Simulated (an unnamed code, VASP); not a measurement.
## One calculation of SnO, two programs

```xyz
4
Lattice="3.7093 0.0000 0.0000 0.0000 3.7093 0.0000 0.0000 0.0000 4.8890" Properties=species:S:1:pos:R:3 pbc="T T T"
Sn    0.0000    1.8546    1.2007
Sn    1.8546    0.0000    3.6883
O     0.0000    0.0000    0.0000
O     1.8546    1.8546    0.0000
```

Alike in both runs: task single point; functional LDA; k mesh 10 × 10 × 8; occupations gaussian, width 0.15 eV; no spin polarisation.

```csv
,VASP,unnamed code
version,VASP 6.6.1,unnamed code
potentials or method,"VASP PAW LDA potentials, release 64 (Sn_d, O_h)","scalar-relativistic, plane waves, PAW"
plane-wave cutoff (eV),1340,520
valence electrons in the cell,40,40
```

```tsv
	VASP	unnamed code	unnamed code less VASP
gap on the k mesh at the Fermi level (eV)	none	none	-
pressure (GPa)	-0.7	-1.1	-0.42
traceless stress, the component that is largest in VASP (GPa)	-3.47	-3.52	-0.049
rms of the force components (eV/Å)	0.197	0.250	+0.0533
```

The unnamed code warns that its potentials were made for another functional, while VASP's fit it. LDA's correlation is that of Perdew and Zunger in VASP and of Perdew and Wang (1992) in the unnamed code. Atom by atom the forces differ by 0.053 eV/Å (rms over components). A gap of «none» marks a metal or a gap that the smearing closes.

How long it took:

|  | VASP | unnamed code |
| --- | --- | --- |
| wall time | not given | 16 s |
| run on | 1 core | 1 thread |
| processor | Intel Xeon 6975P-C (Granite Rapids) | AMD EPYC 7R43 (Zen 3) |
| launch command | `mpirun -np 1 vasp_std > vasp.out` | `dft run input.yaml --threads 1 --pin off --max-ram 2048MiB --backend cpu --events-out ev --progress --plain --runs-dir out` |

Each run was timed once on a shared host, so it is rough. A run may also have computed things that aren't shown. The unnamed code was a development build.
